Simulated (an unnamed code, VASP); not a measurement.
# In3F2: VASP beside the unnamed code

```
In F
1.0
     3.00721    1.73621    7.18866
    -3.00721    1.73621    7.18866
     0.00000   -3.47242    7.18866
In F
6 4
Direct
  0.09775 0.40225 0.75000
  0.75000 0.09775 0.40225
  0.40225 0.75000 0.09775
  0.90225 0.59775 0.25000
  0.25000 0.90225 0.59775
  0.59775 0.25000 0.90225
  0.81637 0.81637 0.81637
  0.68363 0.68363 0.68363
  0.18363 0.18363 0.18363
  0.31637 0.31637 0.31637
```

Alike in both runs: functional PBE; k mesh 3 × 3 × 3; occupations gaussian, width 0.1 eV; no spin polarisation.

The unnamed code relaxed the structure, and its values are those at the end. VASP's run is a single point on that final structure, the one shown.

```csv
,VASP,unnamed code
version,VASP 6.6.1,unnamed code
potentials or method,"VASP PAW PBE potentials, release 64 (In_d, F)","scalar-relativistic, plane waves, PAW"
plane-wave cutoff (eV),520,420
valence electrons in the cell,106,106
```

```csv
,VASP,unnamed code,unnamed code less VASP
gap on the k mesh at the Fermi level (eV),none,none,-
pressure (GPa),0.1,0.2,+0.10
rms of the force components (eV/Å),0.018,0.011,-0.0064
```

A gap of «none» marks a metal or a gap that the smearing closes.

The k mesh is coarse, so the values compare programs but aren't converged.

Cost of the runs:

- unnamed code: 47 s of wall time on 1 thread of an Intel Xeon 6975P-C (Granite Rapids), started by `dft run input.yaml --threads 1 --pin off --max-ram 2560MiB --backend cpu --events-out ev --progress --plain --runs-dir out`.

Each run was timed once on a shared host, so it is rough. The unnamed code's time covers its whole relaxation, of 15 steps. The unnamed code was a development build. These times show the scale of the cost.
